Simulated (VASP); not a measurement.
A run of VASP 6.6.1 is set up as follows.

The input INCAR:

```
SYSTEM = CoSi2
  PREC = Accurate
  ENCUT = 520
  EDIFF = 1E-6
  ISMEAR = 0
  SIGMA = 0.15
  LREAL = .False.
  LASPH = .True.
  NELM = 100
  ALGO = Normal
  ISIF = 2
  LWAVE = .False.
  LCHARG = .True.
  GGA = PE
  LELF = .True.
  LVHAR = .True.
  NBANDS = 16
```

KPOINTS

```
regular mesh
0
Gamma
  16 16 16
  0 0 0
```

Contents of POSCAR:

```
CoSi2
1.0
    0.0000000000      2.7402376866      2.7402376866
    2.6799390578      0.0602986288      2.6799390578
    2.6799390578      2.6799390578      0.0602986288
Co Si
1 2
Direct
    0.0000000000      0.0000000000      0.0000000000
    0.2500000000      0.2500000000      0.2500000000
    0.7500000000      0.7500000000      0.7500000000
```

Potentials or basis: VASP PAW PBE potentials, release 64 (Co, Si).

Run with:

```sh
$ cat potpaw_PBE.64/Co/POTCAR potpaw_PBE.64/Si/POTCAR > POTCAR
$ mpirun -np 1 vasp_std > vasp.out
```

(1) Predict the largest force.

(2) Predict the band gap on the k mesh.

## Answers

(1) 0.409 eV/Å.

(2) zero (an odd number of electrons rules out a gap without spin polarisation).

Caveat: the cell differs from its parent crystal (strain +0.0450 x Voigt [0, 0, 0, 1, 0, 0]); the run has no spin polarisation.

Cost: the PBE single point behind this (3 atoms in its input) needed 11 min of wall time on one MPI rank of Intel Xeon 8259CL. The host was shared with other jobs, which can slow a run.
